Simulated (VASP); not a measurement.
# NbP (I4_1md) in VASP: settings compared

NbP is run at these levels: r2SCAN, PBE; tasks: single point.

Program: VASP 6.6.1. These are calculated values, not measurements. Logs are shortened: lines on timing, memory, paths and dates and some standing lists are left out, and cuts for length are marked.

### Step 1. The cell of the first run

The structure is tetragonal, space group I4_1md (No. 109). The conventional cell has a = 3.371 Å, b = 3.371 Å, c = 11.578 Å, α = 90.00°, β = 90.00°, γ = 90.00°. Within 3.4 Å of Nb (site symmetry 2mm) lie 6 P at 2.57 Å and 8 Nb at 3.35 to 3.37 Å. Within 3.4 Å of P (site symmetry 2mm) lie 6 Nb at 2.57 Å and 8 P at 3.35 to 3.37 Å.

### Step 2. Single point, r2SCAN (16.45 Å³/atom)

POSCAR

```
NbP
1.0
   -1.6857113892      1.6857113892      5.7887794882
    1.6857113892     -1.6857113892      5.7887794882
    1.6857113892      1.6857113892     -5.7887794882
Nb P
2 2
Direct
    0.7498223615      0.7498223615      0.0000000000
    0.4998223615      0.9998223615      0.5000000000
    0.3328062135      0.3328062135      0.0000000000
    0.0828062135      0.5828062135      0.5000000000
```

INCAR.step1

```
PREC = Accurate
ENCUT = 520
ISMEAR = -1
SIGMA = 0.02
LREAL = F
LASPH = T
NELM = 60
NBANDS = 26
GGA = PE
ALGO = Normal
EDIFF = 1E-4
LWAVE = T
LCHARG = F
```

INCAR.step2

```
PREC = Accurate
ENCUT = 520
EDIFF = 1E-6
ISMEAR = -1
SIGMA = 0.02
LREAL = F
LASPH = T
NELM = 60
ALGO = Normal
ISIF = 2
LWAVE = F
LCHARG = F
METAGGA = R2SCAN
LMIXTAU = T
NBANDS = 26
ISTART = 1
```

KPOINTS

```
regular mesh
0
Gamma
  8 8 8
```

Potentials or basis: VASP PAW PBE potentials, release 64 (Nb_sv, P).

On the command line:

```
$ cat potpaw_PBE.64/Nb_sv/POTCAR potpaw_PBE.64/P/POTCAR > POTCAR
$ cp INCAR.step1 INCAR
$ mpirun -np 1 vasp_std > vasp.out
$ cp INCAR.step2 INCAR
$ mpirun -np 1 vasp_std > vasp.out
```

OUTCAR:

```text
PREC = Accurate
   ENCUT = 520
   EDIFF = 1E-6
   ISMEAR = -1
   LREAL = F
   LASPH = T
   NELM = 60
   ISIF = 2
   METAGGA = R2SCAN
   ISTART = 1

 ion  position               nearest neighbor table
   1  0.750  0.750  0.000-   4 2.57   4 2.57   3 2.57   3 2.57   3 2.57   3 2.57
   2  0.500  1.000  0.500-   3 2.57   3 2.57   4 2.57   4 2.57   4 2.57   4 2.57
   3  0.333  0.333  0.000-   2 2.57   2 2.57   1 2.57   1 2.57   1 2.57   1 2.57
   4  0.083  0.583  0.500-   1 2.57   1 2.57   2 2.57   2 2.57   2 2.57   2 2.57

  LATTYP: Found a body centered tetragonal cell.
 ALAT       =     3.3714227784
 C/A-ratio  =     3.4340276309

  Lattice vectors:

 A1 = (  -1.6857113892,   1.6857113892,   5.7887794882)
 A2 = (   1.6857113892,  -1.6857113892,   5.7887794882)
 A3 = (   1.6857113892,   1.6857113892,  -5.7887794882)

Analysis of symmetry for initial positions (statically):
=====================================================================
 Subroutine PRICEL returns:
 Original cell was already a primitive cell.

 Routine SETGRP: Setting up the symmetry group for a
 body centered tetragonal supercell.

 Subroutine GETGRP returns: Found  8 space group operations
 (whereof  4 operations were pure point group operations)
 out of a pool of 16 trial point group operations.

The static configuration has the point symmetry C_2v.
 The point group associated with its full space group is C_4v.

Analysis of symmetry for dynamics (positions and initial velocities):
=====================================================================
 Subroutine PRICEL returns:
 Original cell was already a primitive cell.

 Routine SETGRP: Setting up the symmetry group for a
 body centered tetragonal supercell.

 Subroutine GETGRP returns: Found  8 space group operations
 (whereof  4 operations were pure point group operations)
 out of a pool of 16 trial point group operations.

The dynamic configuration has the point symmetry C_2v.
 The point group associated with its full space group is C_4v.

 Subroutine INISYM returns: Found  8 space group operations
 (whereof  4 operations are pure point group operations),
 and found     1 'primitive' translations

----------------------------------------------------------------------------------------

                                     Primitive cell

  volume of cell :      65.7981

  direct lattice vectors                    reciprocal lattice vectors
    -1.685711389  1.685711389  5.788779488     0.000000000  0.296610679  0.086373993
     1.685711389 -1.685711389  5.788779488     0.296610679  0.000000000  0.086373993
     1.685711389  1.685711389 -5.788779488     0.296610679  0.296610679  0.000000000

  length of vectors
     6.260448366  6.260448366  6.260448366     0.308930998  0.308930998  0.419470845

  position of ions in fractional coordinates (direct lattice)
     0.749822362  0.749822362  0.000000000
     0.499822362  0.999822362  0.500000000
     0.332806213  0.332806213  0.000000000
     0.082806213  0.582806213  0.500000000

  ion indices of the primitive-cell ions
   primitive index   ion index
                 1           1
                 2           2
                 3           3
                 4           4

----------------------------------------------------------------------------------------

 KPOINTS: regular mesh

Automatic generation of k-mesh.
 Grid dimensions read from file:
 generate k-points for:    8    8    8

 Generating k-lattice:

  Cartesian coordinates                     Fractional coordinates (reciprocal lattice)
     0.000000000  0.037076335  0.010796749     0.125000000  0.000000000 -0.000000000
     0.037076335  0.000000000  0.010796749     0.000000000  0.125000000 -0.000000000
     0.037076335  0.037076335  0.000000000     0.000000000  0.000000000  0.125000000

  Length of vectors
     0.038616375  0.038616375  0.052433856

  Shift w.r.t. Gamma in fractional coordinates (k-lattice)
     0.000000000  0.000000000  0.000000000

 Subroutine IBZKPT returns following result:
 ===========================================

 Found     59 irreducible k-points:

 Following reciprocal coordinates:
            Coordinates               Weight
  0.000000  0.000000  0.000000      1.000000
  0.125000  0.000000 -0.000000      8.000000
  0.250000  0.000000 -0.000000      8.000000
  0.375000  0.000000 -0.000000      8.000000
  0.500000  0.000000 -0.000000      4.000000
  0.125000  0.125000 -0.000000      8.000000
[... 16 lines left out ...]
  0.250000  0.125000  0.125000     16.000000
  0.375000  0.125000  0.125000      8.000000
 [... further k-points ...]
   k-points           NKPTS =     59   k-points in BZ     NKDIM =     59   number of bands    NBANDS=     26
   number of dos      NEDOS =    301   number of ions     NIONS =      4
   total plane-waves  NPLWV = 110592
   dimension x,y,z NGX =    48 NGY =   48 NGZ =   48
   dimension x,y,z NGXF=    96 NGYF=   96 NGZF=   96
   ions per type =               2   2
   NGX,Y,Z   is equivalent  to a cutoff of  12.75, 12.75, 12.75 a.u.
   NGXF,Y,Z  is equivalent  to a cutoff of  25.49, 25.49, 25.49 a.u.
 SYSTEM =  unknown system
   PREC   = accura    normal or accurate (medium, high low for compatibility)
   ISTART =      1    job   : 0-new  1-cont  2-samecut
   ICHARG =      0    charge: 1-file 2-atom 10-const
   ISPIN  =      1    spin polarized calculation?
   LNONCOLLINEAR =      F non collinear calculations
   LSORBIT =      F    spin-orbit coupling
   LASPH  =      T    aspherical Exc in radial PAW
   ENCUT  =  520.0 eV  38.22 Ry    6.18 a.u.  11.64 11.64 11.64*2*pi/ulx,y,z
   NELM   =     60;   NELMIN=  2; NELMDL=  0     # of ELM steps
   EDIFF  = 0.1E-05   stopping-criterion for ELM
   LREAL  =      F    real-space projection
   EDIFFG = 0.1E-04   stopping-criterion for IOM
   NSW    =      0    number of steps for IOM
   IBRION =     -1    ionic relax: 0-MD 1-quasi-New 2-CG
   NFREE  =      0    steps in history (QN), initial steepest desc. (CG)
   ISIF   =      2    stress and relaxation
   ISYM   =      2    0-nonsym 1-usesym 2-fastsym
   POTIM  = 0.5000    time-step for ionic-motion
   TEBEG  =    0.0;   TEEND  =   0.0 temperature during run
   PSTRESS=    0.0 pullay stress
   NELECT =      36.0000    total number of electrons
   NUPDOWN=      -1.0000    fix difference up-down
   EMIN   =  10.00;   EMAX   =-10.00  energy-range for DOS
   EFERMI =   0.00;   METHOD = LEGACY
   ISMEAR =    -1;   SIGMA  =   0.02  broadening in eV -4-tet -1-fermi 0-gaus
   EFERMI_NEDOS =   21; number of points for ismear=-14 and -15
   IALGO  =     38    algorithm
   IMIX   =      4    mixing-type and parameters
     AMIX     =   0.40;   BMIX     =  1.00
     AMIX_MAG =   1.60;   BMIX_MAG =  1.00
  volume/ion in A,a.u.               =      16.45       111.01
  Fermi-wavevector in a.u.,A,eV,Ry     =   1.338971  2.530288 24.393116  1.792843
  Thomas-Fermi vector in A             =   2.467400
   LORBIT       =      0    0 simple, 1 ext, 2 COOP (PROOUT), +10 PAW based schemes
   METAGGA = R2SCAN    functional components
   LHFCALC =     F    Hartree Fock is set to
   AEXX    =    0.0000 exact exchange contribution
   IVDW    =     0    specifies the selected vdW correction
   LEPSILON=     F    determine dielectric tensor
   LRPA    =     F    only Hartree local field effects (RPA)
 non-spin polarized calculation
  energy-cutoff  :      520.00
  volume of cell :       65.80
 maximum number of plane-waves:      1786
   NGX = 23   NGY = 23   NGZ = 23

 number of electron      35.9999999 magnetization

 Free energy of the ion-electron system (eV)
  ---------------------------------------------------
  ext. energy  EPLUGINS =         0.00000000
  ---------------------------------------------------
  free energy    TOTEN  =       -72.00800791 eV

  energy without entropy =      -72.00685340  energy(sigma->0) =      -72.00743065

 E-fermi :  10.3230     XC(G=0): -12.7195

 val. band max:       10.2930699178   @ k =  -0.2500   0.2500   0.2500
 cond. band min:      10.3336257952   @ k =  -0.2500   0.5000   0.2500
 fundamental gap:      0.0405558773
 Fermi energy:        10.3230419376

 k-point     1 :       0.0000    0.0000    0.0000
  band No.  band energies     occupation
      1     -46.5871      2.00000
      2     -46.5505      2.00000
      3     -22.1211      2.00000
      4     -21.9273      2.00000
      5     -21.9273      2.00000
      6     -21.7874      2.00000
[... 18 lines left out ...]
     25      14.4670      0.00000
     26      14.4670      0.00000

 k-point     2 :       0.1250    0.0000   -0.0000
  band No.  band energies     occupation
      1     -46.5835      2.00000
      2     -46.5491      2.00000
      3     -22.1077      2.00000
      4     -21.9664      2.00000
      5     -21.9240      2.00000
      6     -21.8266      2.00000
[... 18 lines left out ...]
     25      14.6433      0.00000
     26      15.1417      0.00000

 k-point     3 :       0.2500    0.0000   -0.0000
  band No.  band energies     occupation
      1     -46.5746      2.00000
      2     -46.5459      2.00000
      3     -22.0990      2.00000
      4     -22.0353      2.00000
      5     -21.9161      2.00000
      6     -21.9116      2.00000
[... 18 lines left out ...]
     25      15.1215      0.00000
     26      16.2659      0.00000

 k-point     4 :       0.3750    0.0000   -0.0000
  band No.  band energies     occupation
      1     -46.5649      2.00000
      2     -46.5434      2.00000
      3     -22.1750      2.00000
      4     -22.0389      2.00000
      5     -21.9640      2.00000
      6     -21.9081      2.00000
[... 18 lines left out ...]
     25      14.8840      0.00000
     26      16.7087      0.00000
[... 496 lines left out ...]
      1     -46.5635      2.00000
      2     -46.5400      2.00000
      3     -22.0778      2.00000
      4     -22.0586      2.00000
      5     -21.9934      2.00000
      6     -21.9067      2.00000
[... 18 lines left out ...]
     25      15.0073      0.00000
     26      16.0698      0.00000

 k-point    23 :       0.2500    0.1250    0.1250
  band No.  band energies     occupation
      1     -46.5540      2.00000
      2     -46.5375      2.00000
      3     -22.1520      2.00000
      4     -22.0541      2.00000
      5     -21.9993      2.00000
      6     -21.9427      2.00000
[... 18 lines left out ...]
     25      15.2464      0.00000
     26      16.3063      0.00000

 k-point    24 :       0.3750    0.1250    0.1250
  band No.  band energies     occupation
      1     -46.5496      2.00000
      2     -46.5370      2.00000
      3     -22.1887      2.00000
      4     -22.0537      2.00000
      5     -22.0195      2.00000
      6     -21.9309      2.00000
[... 18 lines left out ...]
     25      15.1277      0.00000
     26      16.4138      0.00000

 [... further k-points ...]

------------------------ aborting loop because EDIFF is reached ----------------------------------------

  FORCE on cell =-STRESS in cart. coord.  units (eV):
  Direction    XX          YY          ZZ          XY          YZ          ZX
  --------------------------------------------------------------------------------------
  -------------------------------------------------------------------------------------
  Total       -2.5066685     -2.5066685     -2.1282651      0.0000000      0.0000000      0.0000000
  in kB      -61.0371214    -61.0371214    -51.8230384      0.0000000      0.0000000      0.0000000
  external PRESSURE =     -57.9657604 kB  Pullay stress =       0.0000000 kB

 VOLUME and BASIS-vectors are now :
 -----------------------------------------------------------------------------
  energy-cutoff  :      520.00
  volume of cell :       65.80
      direct lattice vectors                 reciprocal lattice vectors
    -1.685711389  1.685711389  5.788779488     0.000000000  0.296610679  0.086373993
     1.685711389 -1.685711389  5.788779488     0.296610679  0.000000000  0.086373993
     1.685711389  1.685711389 -5.788779488     0.296610679  0.296610679  0.000000000

 POSITION                                       TOTAL-FORCE (eV/Angst)
 -----------------------------------------------------------------------------------
      0.00000      0.00000      8.68111        -0.000000     -0.000000     -0.001609
      1.68571      0.00000      5.78672        -0.000000     -0.000000     -0.001609
      0.00000      0.00000      3.85308        -0.000000     -0.000000      0.001609
      1.68571      0.00000      0.95869         0.000000      0.000000      0.001609
 -----------------------------------------------------------------------------------
    total drift:                                0.000000      0.000000      0.000276

  FREE ENERGIE OF THE ION-ELECTRON SYSTEM (eV)
  ---------------------------------------------------
  free  energy   TOTEN  =       -72.0080079093 eV

  energy  without entropy=      -72.0068534005  energy(sigma->0) =      -72.00743065
```

Run time: 8.2 min. Hardware: 1 thread of Intel Xeon 6975P-C (Granite Rapids), shared host; peak memory 0.4 GiB.

Results:

| Quantity | Value |
| --- | --- |
| Free energy | -72.0080 eV |
| Pressure | -5.8 GPa |
| Band gap on the k mesh | zero (bands 18 and 19 overlap by 0.04 eV) |

Stress tensor (GPa, compression positive):
```
-6.10  0.00  0.00
 0.00 -6.10  0.00
 0.00  0.00 -5.18
```

Caveat: the cell stands under tension; the PAW data sets were made with another functional, which shifts forces and pressure a little.

[end of part 1 of 2]

The gap in the log of VASP goes by the Fermi energy; the results here count the filled bands.